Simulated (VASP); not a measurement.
Set up this calculation in VASP 6.6.1, as the native input.

- Task: single point
- Functional: PBE
- Potentials or basis: VASP PAW PBE potentials, release 64 (B, Ca_sv)
- Cutoff: 520 eV
- k mesh: 11 × 11 × 11
- Occupations: fermi-dirac, width 0.05 eV
- Spin: no spin polarisation
- Dipole correction: no
- k mesh for the DOS: 17 × 17 × 17
- Occupations for the DOS: tetrahedron
- Further INCAR settings: ALGO = Normal; EDIFF = 1e-07; NBANDS = 18

The system is Ca2B (CdCl2 type).

```
B Ca
1.0
     1.96849   -1.13651    6.57392
     0.00000    2.27301    6.57392
    -1.96849   -1.13651    6.57392
B Ca
1 2
Direct
  0.00000 0.00000 0.00000
  0.25895 0.25895 0.25895
  0.74105 0.74105 0.74105
```

These files were run (other wordings do the same):

POSCAR

```
Ca2B
1.0
    1.9684863762     -1.1365061392      6.5739208359
    0.0000000000      2.2730122784      6.5739208359
   -1.9684863762     -1.1365061392      6.5739208359
B Ca
1 2
Direct
    0.0000000000      0.0000000000      0.0000000000
    0.2589534148      0.2589534148      0.2589534148
    0.7410465852      0.7410465852      0.7410465852
```

INCAR.step1

```
SYSTEM = Ca2B
  ALGO = Normal
  EDIFF = 1E-7
  ENCUT = 520
  GGA = PE
  ISIF = 2
  ISMEAR = -1
  LASPH = .TRUE.
  LCHARG = .TRUE.
  LREAL = .FALSE.
  LWAVE = .FALSE.
  NBANDS = 18
  NELM = 60
  PREC = Accurate
  SIGMA = 0.05
```

KPOINTS.step1

```
k-points
0
G
  11 11 11
  0 0 0
```

INCAR.step2

```
SYSTEM = Ca2B
  ALGO = Normal
  EDIFF = 1E-7
  ENCUT = 520
  GGA = PE
  ICHARG = 11
  ISIF = 2
  ISMEAR = -5
  LASPH = .TRUE.
  LCHARG = .FALSE.
  LORBIT = 11
  LREAL = .FALSE.
  LWAVE = .FALSE.
  NBANDS = 18
  NEDOS = 2001
  NELM = 60
  PREC = Accurate
  SIGMA = 0.05
```

KPOINTS.step2

```
k-points
0
G
  17 17 17
  0 0 0
```

Potentials or basis: VASP PAW PBE potentials, release 64 (B, Ca_sv).

Launch:

```bash
$ cat potpaw_PBE.64/B/POTCAR potpaw_PBE.64/Ca_sv/POTCAR > POTCAR
$ cp INCAR.step1 INCAR
$ cp KPOINTS.step1 KPOINTS
$ mpirun -np 1 vasp_std > vasp.out
$ cp INCAR.step2 INCAR
$ cp KPOINTS.step2 KPOINTS
$ mpirun -np 1 vasp_std > vasp.out
```

Results of the run:

- Valence electrons inside the program's atomic spheres: B 1.59; Ca 8.14

It took 27 min on 1 thread of Intel(R) Xeon(R) 6975P-C (Granite Rapids), on a shared host, peak memory 0.95 GiB.
